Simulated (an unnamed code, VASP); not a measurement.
**Two plane-wave programs on Ta5Si**

File INCAR:

```
SYSTEM = Ta5Si
PREC = Accurate
ENCUT = 600
EDIFF = 1E-6
ISMEAR = 0
SIGMA = 0.2
LREAL = .False.
LASPH = .True.
NELM = 80
ALGO = Normal
ISIF = 3
LWAVE = .False.
LCHARG = .False.
GGA = PE
IBRION = 2
NSW = 36
EDIFFG = -0.08
```

KPOINTS

```
Automatic mesh
0
Gamma
  4 4 4
  0 0 0
```

Contents of POSCAR:

```
Ta5Si
1.0
   -3.1000000000      3.1000000000      2.5000000000
    3.1000000000     -3.1000000000      2.5000000000
    3.1000000000      3.1000000000     -2.5000000000
Ta Si
5 1
Direct
    0.5000000000      0.5000000000      0.0000000000
    0.9100000000      0.4100000000      0.8200000000
    0.4100000000      0.5900000000      0.5000000000
    0.5900000000      0.0900000000      0.1800000000
    0.0900000000      0.9100000000      0.5000000000
    0.0000000000      0.0000000000      0.0000000000
```

Input for the unnamed code:

```yaml
crystal:
  lattice:
    - [-3.1, 3.1, 2.5]
    - [3.1, -3.1, 2.5]
    - [3.1, 3.1, -2.5]
  atoms:
    - { symbol: Ta, position: [0.5, 0.5, 0.0] }
    - { symbol: Ta, position: [0.91, 0.41, 0.82] }
    - { symbol: Ta, position: [0.41, 0.59, 0.5] }
    - { symbol: Ta, position: [0.59, 0.09, 0.18] }
    - { symbol: Ta, position: [0.09, 0.91, 0.5] }
    - { symbol: Si, position: [0.0, 0.0, 0.0] }
basis:
  ecutwfc: 420
kpoints:
  mp_grid: { grid: [4, 4, 4] }
hamiltonian:
  xc: pbe
scf:
  occupations: { method: gaussian, width: 0.2 }
  lower_state_search: "off"
output:
  forces: true
  stress: true
  eigenvalues: true
relax:
  adjacent_minimum: "off"
  f_tol: 0.08
  max_steps: 16
  cell: { stress_tol: 0.8 }
```

Change from the starting cell: built by hand: Ta-substituted CuAl2 type, alternating Si/Ta chains (I422, No. 97).

Alike in both runs: task relaxation of cell and atoms; functional PBE; k mesh 4 × 4 × 4; occupations gaussian, width 0.2 eV; no spin polarisation.

|  | VASP | unnamed code |
| --- | --- | --- |
| version | VASP 6.6.1 | unnamed code |
| potentials or method | VASP PAW PBE potentials, release 64 (Ta_pv, Si) | scalar-relativistic, plane waves, PAW |
| plane-wave cutoff (eV) | 600 | 420 |
| valence electrons in the cell | 59 | 69 |

```csv
,VASP,unnamed code,unnamed code less VASP
"gap on the k mesh at the Fermi level, each at its own relaxed structure (eV)",none,none,-
relaxed volume (Å³/atom),17.90,17.90,-0.001
relaxed length of the cell vector where the two differ most in proportion (Å),5.233,5.231,-0.0023
```

A gap of «none» marks a metal or a gap that the smearing closes. VASP's potentials hold 59 valence electrons a cell and the unnamed code's 69, so a difference there can come from the potentials and not from the codes.

The k mesh is coarse, so the values compare programs but aren't converged. Spin-orbit coupling is off throughout.

Cost of the runs:

|  | unnamed code | VASP |
| --- | --- | --- |
| wall time | 14 s | not given |
| run on | 1 thread | 1 core |
| processor | Intel Xeon Platinum 8488C (Sapphire Rapids) | Intel Xeon 6975P-C (Granite Rapids) |
| launch command | `dft run input.yaml --threads 1 --pin off --max-ram 2560MiB --backend cpu --events-out ev --progress --plain --runs-dir out` | `mpirun -np 1 vasp_std > vasp.out` |

Each time is that of a single run on a shared host, so it is rough. The unnamed code's time covers its whole relaxation, of 4 steps. The unnamed code was a development build. These times show the scale of the cost.
